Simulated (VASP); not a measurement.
# ZrH (P4_2/mmc) in VASP: notebook, part 2 of 2

VASP 6.6.1.

### Step 3. Single point, r2SCAN

File POSCAR:

```
ZrH
1.0
    3.2427916985      0.0000000000      0.0000000000
    0.0000000000      3.2427916985      0.0000000000
    0.0000000000      0.0000000000      4.9480000000
Zr H
2 2
Direct
    0.0000000000      0.5000000000      0.0000000000
    0.5000000000      0.0000000000      0.5000000000
    0.0000000000      0.0000000000      0.7500000000
    0.0000000000      0.0000000000      0.2500000000
```

File INCAR.step1:

```
SYSTEM = ZrH
PREC = Accurate
ENCUT = 520
ISMEAR = 0
SIGMA = 0.15
LREAL = .FALSE.
LASPH = .TRUE.
NELM = 100
NBANDS = 21
GGA = PE
ALGO = Normal
EDIFF = 1E-4
LWAVE = .TRUE.
LCHARG = .FALSE.
```

File INCAR.step2:

```
SYSTEM = ZrH
PREC = Accurate
ENCUT = 520
EDIFF = 1E-7
ISMEAR = 0
SIGMA = 0.15
LREAL = .FALSE.
LASPH = .TRUE.
NELM = 100
ALGO = Normal
ISIF = 2
LWAVE = .FALSE.
LCHARG = .TRUE.
METAGGA = R2SCAN
LMIXTAU = .TRUE.
LELF = .TRUE.
LVHAR = .TRUE.
NBANDS = 21
ISTART = 1
```

File KPOINTS:

```
regular mesh
0
G
  16 16 12
  0 0 0
```

Potentials or basis: VASP PAW PBE potentials, release 64 (Zr_sv, H).

Command:

```sh
> cat potpaw_PBE.64/Zr_sv/POTCAR potpaw_PBE.64/H/POTCAR > POTCAR
> cp INCAR.step1 INCAR
> mpirun -np 1 vasp_std > vasp.out
> cp INCAR.step2 INCAR
> mpirun -np 1 vasp_std > vasp.out
```

OUTCAR:

```text
SYSTEM = ZrH
   PREC = Accurate
   ENCUT = 520
   EDIFF = 1E-7
   ISMEAR = 0
   LREAL = .FALSE.
   LASPH = .TRUE.
   NELM = 100
   ISIF = 2
   METAGGA = R2SCAN
   ISTART = 1

 ion  position               nearest neighbor table
   1  0.000  0.500  0.000-   3 2.04   4 2.04   3 2.04   4 2.04   2 3.37   2 3.37   2 3.37   2 3.37
                             2 3.37   2 3.37   2 3.37   2 3.37
   2  0.500  0.000  0.500-   3 2.04   4 2.04   3 2.04   4 2.04   1 3.37   1 3.37   1 3.37   1 3.37
                             1 3.37   1 3.37   1 3.37   1 3.37
   3  0.000  0.000  0.750-   1 2.04   2 2.04   1 2.04   2 2.04
   4  0.000  0.000  0.250-   1 2.04   2 2.04   1 2.04   2 2.04

  LATTYP: Found a simple tetragonal cell.
 ALAT       =     3.2427916985
 C/A-ratio  =     1.5258457712

  Lattice vectors:

 A1 = (   3.2427916985,   0.0000000000,   0.0000000000)
 A2 = (   0.0000000000,   3.2427916985,   0.0000000000)
 A3 = (   0.0000000000,   0.0000000000,   4.9480000000)

Analysis of symmetry for initial positions (statically):
=====================================================================
 Subroutine PRICEL returns:
 Original cell was already a primitive cell.

 Routine SETGRP: Setting up the symmetry group for a
 simple tetragonal supercell.

 Subroutine GETGRP returns: Found 16 space group operations
 (whereof  8 operations were pure point group operations)
 out of a pool of 16 trial point group operations.

The static configuration has the point symmetry D_2h.
 The point group associated with its full space group is D_4h.

Analysis of symmetry for dynamics (positions and initial velocities):
=====================================================================
 Subroutine PRICEL returns:
 Original cell was already a primitive cell.

 Routine SETGRP: Setting up the symmetry group for a
 simple tetragonal supercell.

 Subroutine GETGRP returns: Found 16 space group operations
 (whereof  8 operations were pure point group operations)
 out of a pool of 16 trial point group operations.

[... 119 lines left out ...]
   EFERMI =   0.00;   METHOD = LEGACY
   ISMEAR =     0;   SIGMA  =   0.15  broadening in eV -4-tet -1-fermi 0-gaus
   EFERMI_NEDOS =   21; number of points for ismear=-14 and -15
   IALGO  =     38    algorithm
   IMIX   =      4    mixing-type and parameters
     AMIX     =   0.40;   BMIX     =  1.00
     AMIX_MAG =   1.60;   BMIX_MAG =  1.00
  volume/ion in A,a.u.               =      13.01        87.78
  Fermi-wavevector in a.u.,A,eV,Ry     =   1.299102  2.454947 22.962100  1.687667
  Thomas-Fermi vector in A             =   2.430388
   LORBIT       =      0    0 simple, 1 ext, 2 COOP (PROOUT), +10 PAW based schemes
   METAGGA = R2SCAN    functional components
   LHFCALC =     F    Hartree Fock is set to
   AEXX    =    0.0000 exact exchange contribution
   IVDW    =     0    specifies the selected vdW correction
   LEPSILON=     F    determine dielectric tensor
   LRPA    =     F    only Hartree local field effects (RPA)
 non-spin polarized calculation
 Gauss-broadening in eV      SIGMA  =   0.15
  energy-cutoff  :      520.00
  volume of cell :       52.03
 maximum number of plane-waves:      1426
   NGX = 13   NGY = 13   NGZ = 19

 number of electron      25.9999998 magnetization

 Free energy of the ion-electron system (eV)
  ---------------------------------------------------
  ext. energy  EPLUGINS =         0.00000000
  ---------------------------------------------------
  free energy    TOTEN  =       -54.39670438 eV

  energy without entropy =      -54.37627523  energy(sigma->0) =      -54.38648981

 E-fermi :   8.3169     XC(G=0): -11.8509

 val. band max:        8.3167411102   @ k =   0.0000   0.0000   0.1667
 cond. band min:       8.3209730699   @ k =   0.1875   0.0625   0.1667
 fundamental gap:      0.0042319597
 Fermi energy:         8.3168899502

 k-point     1 :       0.0000    0.0000    0.0000
  band No.  band energies     occupation
      1     -42.3910      2.00000
      2     -42.2761      2.00000
      3     -20.0709      2.00000
      4     -19.5605      2.00000
      5     -19.5605      2.00000
      6     -19.3411      2.00000
[... 565 lines left out ...]
     20      14.0869      0.00000
     21      16.4088      0.00000

 [... further k-points ...]
[... 5 lines left out ...]
  --------------------------------------------------------------------------------------
  -------------------------------------------------------------------------------------
  Total        0.2642529      0.2642529      0.4048459      0.0000000      0.0000000      0.0000000
  in kB        8.1369666      8.1369666     12.4661547      0.0000000      0.0000000      0.0000000
  external PRESSURE =       9.5800293 kB  Pullay stress =       0.0000000 kB

 VOLUME and BASIS-vectors are now :
 -----------------------------------------------------------------------------
  energy-cutoff  :      520.00
  volume of cell :       52.03
      direct lattice vectors                 reciprocal lattice vectors
     3.242791699  0.000000000  0.000000000     0.308376267  0.000000000  0.000000000
     0.000000000  3.242791699  0.000000000     0.000000000  0.308376267  0.000000000
     0.000000000  0.000000000  4.948000000     0.000000000  0.000000000  0.202101859

 POSITION                                       TOTAL-FORCE (eV/Angst)
 -----------------------------------------------------------------------------------
      0.00000      1.62140      0.00000         0.000000      0.000000     -0.000000
      1.62140      0.00000      2.47400         0.000000      0.000000     -0.000000
      0.00000      0.00000      3.71100         0.000000      0.000000      0.000000
      0.00000      0.00000      1.23700         0.000000      0.000000     -0.000000
 -----------------------------------------------------------------------------------
    total drift:                                0.000000      0.000000     -0.000000

  FREE ENERGIE OF THE ION-ELECTRON SYSTEM (eV)
  ---------------------------------------------------
  free  energy   TOTEN  =       -54.3967043841 eV

  energy  without entropy=      -54.3762752303  energy(sigma->0) =      -54.38648981
```

Wall time 8.8 min (1 thread of Intel Xeon 6975P-C (Granite Rapids), shared host); peak memory 0.39 GiB.

What came out:

```yaml
Free_energy: -54.3967 eV
Pressure: 1.0 GPa
Band_gap_on_the_k_mesh: zero (bands 13 and 14 overlap by 1.11 eV)
```

Caveat: the PAW data sets were made with another functional, which shifts forces and pressure a little.
